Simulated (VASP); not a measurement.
# Sn3Te (Pm-3m) in VASP: notebook

Sn3Te is run at these levels: PBE, r2SCAN+D3(BJ); tasks: relaxation of volume and atoms at fixed shape, single point.

Everything below comes from runs of VASP 6.6.1. Logs are shortened: lines on timing, memory, paths and dates and some standing lists are left out, and cuts for length are marked.

## Step 1: The cell of the first run

Symmetry: Pm-3m, No. 221, cubic system. Conventional cell: a = 4.866 Å, b = 4.866 Å, c = 4.866 Å, α = 90.00°, β = 90.00°, γ = 90.00°. Sn (site symmetry 4/mmm) has 8 Sn at 3.44 Å and 4 Te at 3.44 Å within 4.5 Å. Te (site symmetry m-3m) has 12 Sn at 3.44 Å within 4.5 Å.

## Step 2: Relaxation of volume and atoms at fixed shape, PBE

The input, INCAR:

```
SYSTEM = Sn3Te
PREC     = Accurate       ! precision mode
ENCUT    = 500            ! plane-wave cutoff, eV
EDIFF    = 1E-7           ! SCF threshold, eV
ISMEAR   = 0              ! smearing method
SIGMA    = 0.1            ! smearing width, eV
LREAL    = .False.        ! projectors in reciprocal space
LASPH    = .True.         ! aspherical terms in the spheres
NELM     = 120            ! most SCF steps
ALGO     = Normal         ! electronic algorithm
ISIF     = 8              ! what is computed and relaxed
LWAVE    = .False.        ! write WAVECAR
LCHARG   = .False.        ! write CHGCAR
GGA      = PE             ! functional
IBRION   = 2              ! ionic algorithm
NSW      = 50             ! ionic steps
EDIFFG   = -0.03          ! ionic threshold
GGA_COMPAT= .False.      
NELMIN   = 4
```

The input, KPOINTS:

```
regular mesh
0
Gamma
  4 4 4
  0 0 0
```

The input, POSCAR:

```
Sn3Te
1.0
    4.8656220000      0.0000000000      0.0000000000
    0.0000000000      4.8656220000      0.0000000000
    0.0000000000      0.0000000000      4.8656220000
Sn Te
3 1
Direct
    0.5000000000      0.5000000000      0.0000000000
    0.5000000000      0.0000000000      0.5000000000
    0.0000000000      0.5000000000      0.5000000000
    0.0000000000      0.0000000000      0.0000000000
```

Potentials or basis: VASP PAW PBE potentials, release 64 (Sn_d, Te).

On the command line:

```console
> cat potpaw_PBE.64/Sn_d/POTCAR potpaw_PBE.64/Te/POTCAR > POTCAR
> mpirun -np 1 vasp_std > vasp.out
```

OUTCAR:

```text
SYSTEM = Sn3Te
   PREC = Accurate
   ENCUT = 500
   EDIFF = 1E-7
   ISMEAR = 0
   LREAL = .False.
   LASPH = .True.
   NELM = 120
   ISIF = 8
   GGA = PE
   IBRION = 2
   NSW = 50
   EDIFFG = -0.03
   NELMIN = 4

 ion  position               nearest neighbor table
   1  0.500  0.500  0.000-   2 3.44   3 3.44   4 3.44   2 3.44   3 3.44   2 3.44   4 3.44   2 3.44
                             3 3.44   4 3.44   3 3.44   4 3.44
   2  0.500  0.000  0.500-   1 3.44   3 3.44   4 3.44   1 3.44   4 3.44   1 3.44   3 3.44   1 3.44
                             3 3.44   4 3.44   4 3.44   3 3.44
   3  0.000  0.500  0.500-   1 3.44   2 3.44   4 3.44   1 3.44   4 3.44   2 3.44   4 3.44   4 3.44
                             1 3.44   2 3.44   1 3.44   2 3.44
   4  0.000  0.000  0.000-   1 3.44   2 3.44   3 3.44   2 3.44   3 3.44   1 3.44   3 3.44   3 3.44
                             1 3.44   2 3.44   2 3.44   1 3.44

  LATTYP: Found a simple cubic cell.
 ALAT       =     4.8656220000

  Lattice vectors:

 A1 = (   4.8656220000,   0.0000000000,   0.0000000000)
 A2 = (   0.0000000000,   4.8656220000,   0.0000000000)
 A3 = (   0.0000000000,   0.0000000000,   4.8656220000)

Analysis of symmetry for initial positions (statically):
=====================================================================
 Subroutine PRICEL returns:
 Original cell was already a primitive cell.

 Routine SETGRP: Setting up the symmetry group for a
 simple cubic supercell.

 Subroutine GETGRP returns: Found 48 space group operations
 (whereof 48 operations were pure point group operations)
 out of a pool of 48 trial point group operations.

The static configuration has the point symmetry O_h .

Analysis of symmetry for dynamics (positions and initial velocities):
=====================================================================
 Subroutine PRICEL returns:
 Original cell was already a primitive cell.

 Routine SETGRP: Setting up the symmetry group for a
 simple cubic supercell.

 Subroutine GETGRP returns: Found 48 space group operations
 (whereof 48 operations were pure point group operations)
 out of a pool of 48 trial point group operations.

The dynamic configuration has the point symmetry O_h .

 Subroutine INISYM returns: Found 48 space group operations
 (whereof 48 operations are pure point group operations),
 and found     1 'primitive' translations
[... 82 lines left out ...]
   ENCUT  =  500.0 eV  36.75 Ry    6.06 a.u.   8.87  8.87  8.87*2*pi/ulx,y,z
   NELM   =    120;   NELMIN=  4; NELMDL= -5     # of ELM steps
   EDIFF  = 0.1E-06   stopping-criterion for ELM
   LREAL  =      F    real-space projection
   EDIFFG = -.3E-01   stopping-criterion for IOM
   NSW    =     50    number of steps for IOM
   IBRION =      2    ionic relax: 0-MD 1-quasi-New 2-CG
   NFREE  =      1    steps in history (QN), initial steepest desc. (CG)
   ISIF   =      8    stress and relaxation
   ISYM   =      2    0-nonsym 1-usesym 2-fastsym
   POTIM  = 0.5000    time-step for ionic-motion
   TEBEG  =    0.0;   TEEND  =   0.0 temperature during run
   PSTRESS=    0.0 pullay stress
   NELECT =      48.0000    total number of electrons
   NUPDOWN=      -1.0000    fix difference up-down
   EMIN   =  10.00;   EMAX   =-10.00  energy-range for DOS
   EFERMI =   0.00;   METHOD = LEGACY
   ISMEAR =     0;   SIGMA  =   0.10  broadening in eV -4-tet -1-fermi 0-gaus
   EFERMI_NEDOS =   21; number of points for ismear=-14 and -15
   IALGO  =     38    algorithm
   IMIX   =      4    mixing-type and parameters
     AMIX     =   0.40;   BMIX     =  1.00
     AMIX_MAG =   1.60;   BMIX_MAG =  1.00
  volume/ion in A,a.u.               =      28.80       194.34
  Fermi-wavevector in a.u.,A,eV,Ry     =   1.222785  2.310729 20.343484  1.495204
  Thomas-Fermi vector in A             =   2.357920
   LORBIT       =      0    0 simple, 1 ext, 2 COOP (PROOUT), +10 PAW based schemes
   GGA     = PE    functional components
   LHFCALC =     F    Hartree Fock is set to
   AEXX    =    0.0000 exact exchange contribution
   IVDW    =     0    specifies the selected vdW correction
   LEPSILON=     F    determine dielectric tensor
   LRPA    =     F    only Hartree local field effects (RPA)
 conjugate gradient relaxation of ions
 non-spin polarized calculation
 Gauss-broadening in eV      SIGMA  =   0.10
  energy-cutoff  :      500.00
  volume of cell :      115.19
 maximum number of plane-waves:      2968
 NGX is ok and might be reduce to    36

 number of electron      48.0000021 magnetization

 Free energy of the ion-electron system (eV)
  ---------------------------------------------------
  ext. energy  EPLUGINS =         0.00000000
  ---------------------------------------------------
  free energy    TOTEN  =       -14.34509302 eV

  energy without entropy =      -14.33794413  energy(sigma->0) =      -14.34151857

 E-fermi :   7.6833     XC(G=0): -10.0680

 val. band max:        7.5317979605   @ k =   0.5000   0.5000   0.0000
 cond. band min:       7.7020333137   @ k =   0.5000   0.5000   0.0000
 fundamental gap:      0.1702353533
 Fermi energy:         7.6833305854

 k-point     1 :       0.0000    0.0000    0.0000
  band No.  band energies     occupation
      1     -14.0742      2.00000
      2     -14.0742      2.00000
      3     -14.0742      2.00000
      4     -14.0505      2.00000
      5     -14.0505      2.00000
      6     -14.0362      2.00000
[... 299 lines left out ...]
     27      12.9968      0.00000
     28      13.0070      0.00000

------------------------ aborting loop because EDIFF is reached ----------------------------------------

  FORCE on cell =-STRESS in cart. coord.  units (eV):
  Direction    XX          YY          ZZ          XY          YZ          ZX
  --------------------------------------------------------------------------------------
  -------------------------------------------------------------------------------------
  Total       -0.0690902     -0.0690902     -0.0690902      0.0000000      0.0000000      0.0000000
  in kB       -0.9609741     -0.9609741     -0.9609741      0.0000000      0.0000000      0.0000000
  external PRESSURE =      -0.9609741 kB  Pullay stress =       0.0000000 kB

 VOLUME and BASIS-vectors are now :
 -----------------------------------------------------------------------------
  energy-cutoff  :      500.00
  volume of cell :      115.19
      direct lattice vectors                 reciprocal lattice vectors
     4.865622000  0.000000000  0.000000000     0.205523569  0.000000000  0.000000000
     0.000000000  4.865622000  0.000000000     0.000000000  0.205523569  0.000000000
     0.000000000  0.000000000  4.865622000     0.000000000  0.000000000  0.205523569

 POSITION                                       TOTAL-FORCE (eV/Angst)
 -----------------------------------------------------------------------------------
      2.43281      2.43281      0.00000         0.000000      0.000000      0.000000
      2.43281      0.00000      2.43281         0.000000      0.000000      0.000000
      0.00000      2.43281      2.43281         0.000000      0.000000      0.000000
      0.00000      0.00000      0.00000         0.000000      0.000000      0.000000
 -----------------------------------------------------------------------------------
    total drift:                                0.000000      0.000000      0.000000

  FREE ENERGIE OF THE ION-ELECTRON SYSTEM (eV)
  ---------------------------------------------------
  free  energy   TOTEN  =       -14.3450930220 eV

  energy  without entropy=      -14.3379441269  energy(sigma->0) =      -14.34151857

 reached required accuracy - stopping structural energy minimisation
```

Wall time 34 s (1 thread of Intel Xeon 8481C, shared host); peak memory 0.21 GiB.

What came out:

```
Free energy             : -14.3451 eV
Pressure after relaxing : -0.1 GPa
Band gap on the k mesh  : zero (bands 24 and 25 overlap by 3.20 eV)
```

Final structure:
```
CELL_PARAMETERS angstrom
4.86562 0.00000 0.00000
0.00000 4.86562 0.00000
0.00000 0.00000 4.86562
ATOMIC_POSITIONS crystal
Sn 0.50000 0.50000 0.00000
Sn 0.50000 0.00000 0.50000
Sn 0.00000 0.50000 0.50000
Te 0.00000 0.00000 0.00000
```

Caveat: the relaxation stopped at its first step, so nothing moved; spin-orbit coupling is left out, which moves the levels of the heavy elements.

## Step 3: Single point, PBE

The input, INCAR:

```
SYSTEM = Sn3Te
PREC = Accurate
ENCUT = 500
EDIFF = 1E-6
ISMEAR = 0
SIGMA = 0.1
LREAL = .False.
LASPH = .True.
NELM = 120
ALGO = Normal
ISIF = 2
LWAVE = .False.
LCHARG = .False.
GGA = PE
NBANDS = 32
GGA_COMPAT = .False.
```

The input, KPOINTS:

```
Automatic mesh
0
Gamma
  2 2 2
  0 0 0
```

POSCAR is that of step 2.

Potentials or basis: VASP PAW PBE potentials, release 64 (Sn_d, Te).

On the command line:

```console
> cat potpaw_PBE.64/Sn_d/POTCAR potpaw_PBE.64/Te/POTCAR > POTCAR
> mpirun -np 1 vasp_std > vasp.out
```

Wall time 14 s (1 thread of Intel Xeon 8481C, shared host); peak memory 0.2 GiB.

Results (log left out):

- Free energy: -14.5375 eV
- Pressure: -1.1 GPa
- Band gap on the k mesh: zero (bands 24 and 25 overlap by 3.19 eV)

Levels at points of the mesh, in eV from the Fermi level:
| k point | band 19 | band 20 | band 21 | band 22 | band 23 | band 24 | band 25 | band 26 | band 27 | band 28 |
| --- | --- | --- | --- | --- | --- | --- | --- | --- | --- | --- |
| (0.00, 0.00, 0.00) | -4.89 | -3.95 | -3.95 | -3.95 | 0.60 | 0.60 | 0.60 | 2.14 | 2.14 | 2.14 |
| (0.50, 0.00, 0.00) | -4.56 | -2.80 | -2.80 | -1.57 | -1.57 | -1.28 | -0.09 | 1.99 | 2.31 | 2.60 |
| (0.50, 0.50, 0.00) | -7.47 | -1.96 | -1.67 | -1.67 | -1.67 | -0.63 | 0.12 | 0.12 | 0.20 | 3.67 |
| (0.50, 0.50, 0.50) | -6.64 | -4.90 | -4.90 | -4.90 | -4.26 | 3.09 | 3.09 | 3.09 | 5.53 | 5.53 |

Caveat: the k points lie up to 0.65 Å⁻¹ apart, too coarse for converged energies and pressures of a metal; spin-orbit coupling is left out, which moves the levels of the heavy elements.

(Continued in part 2 of 2.)

The gap in the log of VASP goes by the Fermi energy; the results here count the filled bands.